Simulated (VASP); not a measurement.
# CoPtO2 (R-3m) in VASP: further runs

CoPtO2 is run at these levels: PBE; tasks: relaxation of shape and atoms at fixed volume.

Program: VASP 6.6.1. These are calculated values, not measurements. Logs are shortened: lines on timing, memory, paths and dates and some standing lists are left out, and cuts for length are marked.

## 1. The cell of the first run

It takes space group R-3m (No. 166, trigonal). The conventional cell has a = 2.811 Å, b = 2.811 Å, c = 17.724 Å, α = 90.00°, β = 90.00°, γ = 120.00°. Within 2.5 Å of Co (site symmetry -3m) lie 6 O at 1.89 Å. Pt (site symmetry -3m) has 2 O at 1.99 Å within 2.6 Å. Within 2.5 Å of O (site symmetry 3m) lie 3 Co at 1.89 Å and 1 Pt at 1.99 Å.

## 2. Relaxation of shape and atoms at fixed volume, PBE (volume scaled by 0.960)

File INCAR:

```
SYSTEM = CoPtO2
PREC = Accurate
ENCUT = 600
EDIFF = 1E-6
ISMEAR = 0
SIGMA = 0.05
LREAL = .FALSE.
LASPH = .TRUE.
NELM = 100
ALGO = Normal
ISIF = 4
LWAVE = .FALSE.
LCHARG = .FALSE.
GGA = PE
IBRION = 2
NSW = 60
EDIFFG = -0.01
```

File KPOINTS:

```
Automatic mesh
0
G
  14 14 14
  0 0 0
```

File POSCAR:

```
CoPtO2
1.0
    1.4054806821      0.8114546502      5.9078395576
   -1.4054806821      0.8114546502      5.9078395576
    0.0000000000     -1.6229093003      5.9078395576
Co Pt O
1 1 2
Direct
    0.5000000000      0.5000000000      0.5000000000
    0.0000000000      0.0000000000      0.0000000000
    0.8878374993      0.8878374993      0.8878374993
    0.1121625007      0.1121625007      0.1121625007
```

Potentials or basis: VASP PAW PBE potentials, release 64 (Co, Pt, O).

Command:

```bash
cat potpaw_PBE.64/Co/POTCAR potpaw_PBE.64/Pt/POTCAR potpaw_PBE.64/O/POTCAR > POTCAR
mpirun -np 1 vasp_std > vasp.out
```

OUTCAR:

```text
SYSTEM = CoPtO2
   PREC = Accurate
   ENCUT = 600
   EDIFF = 1E-6
   ISMEAR = 0
   LREAL = .FALSE.
   LASPH = .TRUE.
   NELM = 100
   ISIF = 4
   GGA = PE
   IBRION = 2
   NSW = 60
   EDIFFG = -0.01

 ion  position               nearest neighbor table
   1  0.500  0.500  0.500-   4 1.89   4 1.89   3 1.89   3 1.89   4 1.89   3 1.89
   2  0.000  0.000  0.000-   3 1.99   4 1.99
   3  0.888  0.888  0.888-   1 1.89   1 1.89   1 1.89   2 1.99
   4  0.112  0.112  0.112-   1 1.89   1 1.89   1 1.89   2 1.99

  LATTYP: Found a trigonal (rhomboedric) cell.
 ALAT       =     6.1266959150
 COS(alpha) =     0.8947487879

  Lattice vectors:

 A1 = (   1.4054806821,   0.8114546502,   5.9078395576)
 A2 = (  -1.4054806821,   0.8114546502,   5.9078395576)
 A3 = (   0.0000000000,  -1.6229093003,   5.9078395576)

Analysis of symmetry for initial positions (statically):
=====================================================================
 Subroutine PRICEL returns:
 Original cell was already a primitive cell.

 Routine SETGRP: Setting up the symmetry group for a
 trigonal (rhombohedral) supercell.

 Subroutine GETGRP returns: Found 12 space group operations
 (whereof 12 operations were pure point group operations)
 out of a pool of 12 trial point group operations.

The static configuration has the point symmetry D_3d.

Analysis of symmetry for dynamics (positions and initial velocities):
=====================================================================
 Subroutine PRICEL returns:
 Original cell was already a primitive cell.

 Routine SETGRP: Setting up the symmetry group for a
 trigonal (rhombohedral) supercell.

 Subroutine GETGRP returns: Found 12 space group operations
 (whereof 12 operations were pure point group operations)
 out of a pool of 12 trial point group operations.

The dynamic configuration has the point symmetry D_3d.

 Subroutine INISYM returns: Found 12 space group operations
 (whereof 12 operations are pure point group operations),
 and found     1 'primitive' translations

----------------------------------------------------------------------------------------

                                     Primitive cell

  volume of cell :      40.4268

  direct lattice vectors                    reciprocal lattice vectors
     1.405480682  0.811454650  5.907839558     0.355750176  0.205392460  0.056422205
    -1.405480682  0.811454650  5.907839558    -0.355750176  0.205392460  0.056422205
     0.000000000 -1.622909300  5.907839558     0.000000000 -0.410784920  0.056422205

  length of vectors
     6.126695915  6.126695915  6.126695915     0.414641671  0.414641671  0.414641671

  position of ions in fractional coordinates (direct lattice)
     0.500000000  0.500000000  0.500000000
     0.000000000  0.000000000  0.000000000
     0.887837499  0.887837499  0.887837499
     0.112162501  0.112162501  0.112162501

  ion indices of the primitive-cell ions
   primitive index   ion index
                 1           1
                 2           2
                 3           3
                 4           4

----------------------------------------------------------------------------------------

 KPOINTS: Automatic mesh

Automatic generation of k-mesh.
 Grid dimensions read from file:
 generate k-points for:   14   14   14

 Generating k-lattice:

  Cartesian coordinates                     Fractional coordinates (reciprocal lattice)
     0.025410727  0.014670890  0.004030157     0.071428571 -0.000000000  0.000000000
    -0.025410727  0.014670890  0.004030157    -0.000000000  0.071428571  0.000000000
     0.000000000 -0.029341780  0.004030157     0.000000000  0.000000000  0.071428571

  Length of vectors
     0.029617262  0.029617262  0.029617262

  Shift w.r.t. Gamma in fractional coordinates (k-lattice)
     0.000000000  0.000000000  0.000000000

 Subroutine IBZKPT returns following result:
 ===========================================

 Found    288 irreducible k-points:

 Following reciprocal coordinates:
            Coordinates               Weight
  0.000000  0.000000  0.000000      1.000000
  0.071429 -0.000000 -0.000000      6.000000
  0.142857 -0.000000 -0.000000      6.000000
  0.214286 -0.000000 -0.000000      6.000000
  0.285714 -0.000000 -0.000000      6.000000
  0.357143 -0.000000 -0.000000      6.000000
[... 16 lines left out ...]
  0.214286  0.142857  0.000000     12.000000
  0.285714  0.142857 -0.000000     12.000000
 [... further k-points ...]
   k-points           NKPTS =    288   k-points in BZ     NKDIM =    288   number of bands    NBANDS=     19
   number of dos      NEDOS =    301   number of ions     NIONS =      4
   total plane-waves  NPLWV = 125000
   dimension x,y,z NGX =    50 NGY =   50 NGZ =   50
   dimension x,y,z NGXF=   100 NGYF=  100 NGZF=  100
   ions per type =               1   1   2
   NGX,Y,Z   is equivalent  to a cutoff of  13.57, 13.57, 13.57 a.u.
   NGXF,Y,Z  is equivalent  to a cutoff of  27.13, 27.13, 27.13 a.u.
 SYSTEM =  CoPtO2
   PREC   = accura    normal or accurate (medium, high low for compatibility)
   ISTART =      0    job   : 0-new  1-cont  2-samecut
   ICHARG =      2    charge: 1-file 2-atom 10-const
   ISPIN  =      1    spin polarized calculation?
   LNONCOLLINEAR =      F non collinear calculations
   LSORBIT =      F    spin-orbit coupling
   LASPH  =      T    aspherical Exc in radial PAW
   ENCUT  =  600.0 eV  44.10 Ry    6.64 a.u.  12.24 12.24 12.24*2*pi/ulx,y,z
   NELM   =    100;   NELMIN=  2; NELMDL= -5     # of ELM steps
   EDIFF  = 0.1E-05   stopping-criterion for ELM
   LREAL  =      F    real-space projection
   EDIFFG = -.1E-01   stopping-criterion for IOM
   NSW    =     60    number of steps for IOM
   IBRION =      2    ionic relax: 0-MD 1-quasi-New 2-CG
   NFREE  =      1    steps in history (QN), initial steepest desc. (CG)
   ISIF   =      4    stress and relaxation
   ISYM   =      2    0-nonsym 1-usesym 2-fastsym
   POTIM  = 0.5000    time-step for ionic-motion
   TEBEG  =    0.0;   TEEND  =   0.0 temperature during run
   PSTRESS=    0.0 pullay stress
   NELECT =      31.0000    total number of electrons
   NUPDOWN=      -1.0000    fix difference up-down
   EMIN   =  10.00;   EMAX   =-10.00  energy-range for DOS
   EFERMI =   0.00;   METHOD = LEGACY
   ISMEAR =     0;   SIGMA  =   0.05  broadening in eV -4-tet -1-fermi 0-gaus
   EFERMI_NEDOS =   21; number of points for ismear=-14 and -15
   IALGO  =     38    algorithm
   IMIX   =      4    mixing-type and parameters
     AMIX     =   0.40;   BMIX     =  1.00
     AMIX_MAG =   1.60;   BMIX_MAG =  1.00
  volume/ion in A,a.u.               =      10.11        68.20
  Fermi-wavevector in a.u.,A,eV,Ry     =   1.498439  2.831639 30.549421  2.245319
  Thomas-Fermi vector in A             =   2.610198
   LORBIT       =      0    0 simple, 1 ext, 2 COOP (PROOUT), +10 PAW based schemes
   GGA     = PE    functional components
   LHFCALC =     F    Hartree Fock is set to
   AEXX    =    0.0000 exact exchange contribution
   IVDW    =     0    specifies the selected vdW correction
   LEPSILON=     F    determine dielectric tensor
   LRPA    =     F    only Hartree local field effects (RPA)
 conjugate gradient relaxation of ions
 non-spin polarized calculation
 Gauss-broadening in eV      SIGMA  =   0.05
  energy-cutoff  :      600.00
  volume of cell :       40.43
 maximum number of plane-waves:      1376
 NGX is ok and might be reduce to    50
   NGX = 25   NGY = 25   NGZ = 25

--------------------------------------- Ionic step        1  -------------------------------------------

 number of electron      30.9999996 magnetization

 Free energy of the ion-electron system (eV)
  ---------------------------------------------------
  ext. energy  EPLUGINS =         0.00000000
  ---------------------------------------------------
  free energy    TOTEN  =       -26.40368845 eV

  energy without entropy =      -26.40239352  energy(sigma->0) =      -26.40304098

------------------------ aborting loop because EDIFF is reached ----------------------------------------

  FORCE on cell =-STRESS in cart. coord.  units (eV):
  Direction    XX          YY          ZZ          XY          YZ          ZX
  --------------------------------------------------------------------------------------
  -------------------------------------------------------------------------------------
  Total        2.4454268      2.4454268      3.0463587      0.0000000      0.0000000      0.0000000
  in kB       96.9161557     96.9161557    120.7320423      0.0000000      0.0000000      0.0000000
  external PRESSURE =     104.8547846 kB  Pullay stress =       0.0000000 kB

 VOLUME and BASIS-vectors are now :
 -----------------------------------------------------------------------------
  energy-cutoff  :      600.00
  volume of cell :       40.43
      direct lattice vectors                 reciprocal lattice vectors
     1.405480682  0.811454650  5.907839558     0.355750176  0.205392460  0.056422205
    -1.405480682  0.811454650  5.907839558    -0.355750176  0.205392460  0.056422205
     0.000000000 -1.622909300  5.907839558     0.000000000 -0.410784920  0.056422205
[... 115 lines left out ...]
 POSITION                                       TOTAL-FORCE (eV/Angst)
 -----------------------------------------------------------------------------------
      0.00000      0.00000      8.90131        -0.000000      0.000000      0.000000
      0.00000      0.00000     17.80261        -0.000000      0.000000      0.000000
      0.00000      0.00000     15.81199         0.000000     -0.000000     -0.037997
      0.00000      0.00000      1.99062         0.000000      0.000000      0.037997
 -----------------------------------------------------------------------------------
    total drift:                               -0.000000     -0.000000     -0.000000

  FREE ENERGIE OF THE ION-ELECTRON SYSTEM (eV)
  ---------------------------------------------------
  free  energy   TOTEN  =       -26.4051883705 eV

  energy  without entropy=      -26.4039556081  energy(sigma->0) =      -26.40457199

--------------------------------------- Ionic step        5  -------------------------------------------

 number of electron      30.9999996 magnetization

 Free energy of the ion-electron system (eV)
  ---------------------------------------------------
  ext. energy  EPLUGINS =         0.00000000
  ---------------------------------------------------
  free energy    TOTEN  =       -26.40523679 eV

  energy without entropy =      -26.40400477  energy(sigma->0) =      -26.40462078

 E-fermi :   9.1670     XC(G=0): -12.7750

 val. band max:        9.1637337526   @ k =  -0.2143   0.2143   0.2143
 cond. band min:       9.1749483790   @ k =  -0.2143  -0.2857   0.1429
 fundamental gap:      0.0112146265
 Fermi energy:         9.1669715432

 k-point     1 :       0.0000    0.0000    0.0000
  band No.  band energies     occupation
      1     -12.7404      2.00000
      2     -10.8283      2.00000
      3      -0.8316      2.00000
      4       1.7412      2.00000
      5       2.4210      2.00000
      6       2.4210      2.00000
[... 11 lines left out ...]
     18      10.8765      0.00000
     19      11.8233      0.00000
[... 485 lines left out ...]
 k-point    24 :       0.2857    0.1429   -0.0000
  band No.  band energies     occupation
      1     -12.0647      2.00000
      2     -10.8066      2.00000
      3       0.0241      2.00000
      4       1.3736      2.00000
      5       2.4702      2.00000
      6       2.8740      2.00000
[... 11 lines left out ...]
     18      10.4001      0.00000
     19      12.5722      0.00000

 [... further k-points ...]
[... 5 lines left out ...]
  --------------------------------------------------------------------------------------
  -------------------------------------------------------------------------------------
  Total        2.5242203      2.5242203      2.5240482     -0.0000000      0.0000000      0.0000000
  in kB      100.0388645    100.0388645    100.0320460     -0.0000000      0.0000000      0.0000000
  external PRESSURE =     100.0365917 kB  Pullay stress =       0.0000000 kB

 VOLUME and BASIS-vectors are now :
 -----------------------------------------------------------------------------
  energy-cutoff  :      600.00
  volume of cell :       40.43
      direct lattice vectors                 reciprocal lattice vectors
     1.402433758  0.809695508  5.933538161     0.356523078  0.205838695  0.056177836
    -1.402433758  0.809695508  5.933538161    -0.356523078  0.205838695  0.056177836
     0.000000000 -1.619391015  5.933538161     0.000000000 -0.411677390  0.056177836

 POSITION                                       TOTAL-FORCE (eV/Angst)
 -----------------------------------------------------------------------------------
      0.00000      0.00000      8.90031         0.000000      0.000000      0.000000
      0.00000      0.00000      0.00000         0.000000      0.000000      0.000000
      0.00000      0.00000     15.80887         0.000000     -0.000000     -0.002340
      0.00000      0.00000      1.99174         0.000000      0.000000      0.002340
 -----------------------------------------------------------------------------------
    total drift:                               -0.000000     -0.000000     -0.000000

  FREE ENERGIE OF THE ION-ELECTRON SYSTEM (eV)
  ---------------------------------------------------
  free  energy   TOTEN  =       -26.4052367927 eV

  energy  without entropy=      -26.4040047687  energy(sigma->0) =      -26.40462078

 reached required accuracy - stopping structural energy minimisation
```

Run time: 18 min. Hardware: 1 thread of Intel Xeon 6975P-C (Granite Rapids), shared host; peak memory 0.62 GiB.

Results:

```
Free energy               : -26.4052 eV
Energy gained by relaxing : 0.4 meV/atom
Ionic steps               : 5
Pressure after relaxing   : 10.0 GPa
```

Forces on the atoms (eV/Å):
```
Co   0.000  0.000  0.000
Pt   0.000  0.000  0.000
O    0.000  0.000 -0.002
O    0.000  0.000  0.002
```

The path:
| step | energy change (eV) | largest force (eV/Å) | pressure (GPa) | volume (Å³) |
| --- | --- | --- | --- | --- |
| 1 | 0.0000 | 0.0496 | 10.49 | 40.43 |
| 2 | -0.0013 | 0.0831 | 10.00 | 40.43 |
| 3 | -0.0013 | 0.0779 | 10.06 | 40.43 |
| 4 | -0.0015 | 0.0380 | 9.96 | 40.43 |
| 5 | -0.0015 | 0.0023 | 10.00 | 40.43 |

Final structure:
```
Co Pt O
1.0
     1.40243    0.80970    5.93354
    -1.40243    0.80970    5.93354
     0.00000   -1.61939    5.93354
Co Pt O
1 1 2
Direct
  0.50000 0.50000 0.50000
  0.00000 0.00000 0.00000
  0.88811 0.88811 0.88811
  0.11189 0.11189 0.11189
```

Caveat: the cell differs from its parent crystal (volume scaled by 0.960); spin-orbit coupling is left out, which moves the levels of the heavy elements; an odd number of electrons without spin polarisation forces a metal; a magnetic or distorted state may lie lower; the run has no spin polarisation; semilocal functionals often make such compounds metallic where correlation or magnetic order opens a gap, which also shifts bond lengths. Spin polarisation is off, so any magnetic state and its effect on volume and gap are missing.

## 3. Relaxation of shape and atoms at fixed volume, PBE (volume scaled by 0.980)

File INCAR:

```
SYSTEM = CoPtO2
PREC = Accurate ; ENCUT = 600
EDIFF = 1E-6 ; ISMEAR = 0
SIGMA = 0.05 ; LREAL = .False.
LASPH = .True. ; NELM = 100
ALGO = Normal ; ISIF = 4
LWAVE = .False. ; LCHARG = .False.
GGA = PE ; IBRION = 2
NSW = 60 ; EDIFFG = -0.01
```

File KPOINTS:

```
Automatic mesh
0
Gamma
  14 14 14
  0 0 0
```

File POSCAR:

```
CoPtO2
1.0
    1.4174316127      0.8183545232      5.9296501063
   -1.4174316127      0.8183545232      5.9296501063
    0.0000000000     -1.6367090463      5.9296501063
Co Pt O
1 1 2
Direct
    0.5000000000      0.5000000000      0.5000000000
    0.0000000000      0.0000000000      0.0000000000
    0.8876557831      0.8876557831      0.8876557831
    0.1123442169      0.1123442169      0.1123442169
```

Potentials or basis: VASP PAW PBE potentials, release 64 (Co, Pt, O).

Command:

```bash
cat potpaw_PBE.64/Co/POTCAR potpaw_PBE.64/Pt/POTCAR potpaw_PBE.64/O/POTCAR > POTCAR
mpirun -np 1 vasp_std > vasp.out
```

Wall time 41 min (1 thread of Intel Xeon Platinum 8259CL at 2.50GHz (Skylake/Cascade Lake), shared host); peak memory 0.62 GiB.

Results (log left out):

```yaml
Free_energy: -26.4453 eV
Energy_gained_by_relaxing: 0.3 meV/atom
Ionic_steps: 5
Pressure_after_relaxing: 4.6 GPa
```

Forces in eV/Å, atoms in the order of the input:
```
Co   0.000  0.000  0.000
Pt   0.000  0.000  0.000
O    0.000  0.000 -0.003
O    0.000  0.000  0.003
```

The path:
| step | energy change (eV) | largest force (eV/Å) | pressure (GPa) | volume (Å³) |
| --- | --- | --- | --- | --- |
| 1 | 0.0000 | 0.0462 | 5.06 | 41.27 |
| 2 | -0.0012 | 0.0725 | 4.63 | 41.27 |
| 3 | -0.0012 | 0.0697 | 4.69 | 41.27 |
| 4 | -0.0014 | 0.0296 | 4.58 | 41.27 |
| 5 | -0.0014 | 0.0026 | 4.62 | 41.27 |

Final structure:
```
Co Pt O
1.0
     1.41446    0.81664    5.95457
    -1.41446    0.81664    5.95457
     0.00000   -1.63328    5.95457
Co Pt O
1 1 2
Direct
  0.50000 0.50000 0.50000
  0.00000 0.00000 0.00000
  0.88791 0.88791 0.88791
  0.11209 0.11209 0.11209
```

Levels at points of the mesh, in eV from the Fermi level:
```tsv
k point	band 13	band 14	band 15	band 16	band 17	band 18	band 19
(0.00, 0.00, 0.00)	-2.07	-1.76	-1.76	-1.67	1.70	1.70	2.59
(0.50, 0.00, 0.00)	-1.37	-1.13	-0.16	0.89	1.12	1.17	2.32
(0.50, 0.50, 0.00)	-1.36	-1.16	-0.16	0.01	1.59	2.05	2.32
(0.50, 0.50, 0.50)	-1.98	-1.03	-0.91	-0.91	1.28	1.28	3.81
```

Caveat: the cell differs from its parent crystal (volume scaled by 0.980); spin-orbit coupling is left out, which moves the levels of the heavy elements; an odd number of electrons without spin polarisation forces a metal; a magnetic or distorted state may lie lower; the run has no spin polarisation; semilocal functionals often make such compounds metallic where correlation or magnetic order opens a gap, which also shifts bond lengths. Spin polarisation is off, so any magnetic state and its effect on volume and gap are missing.
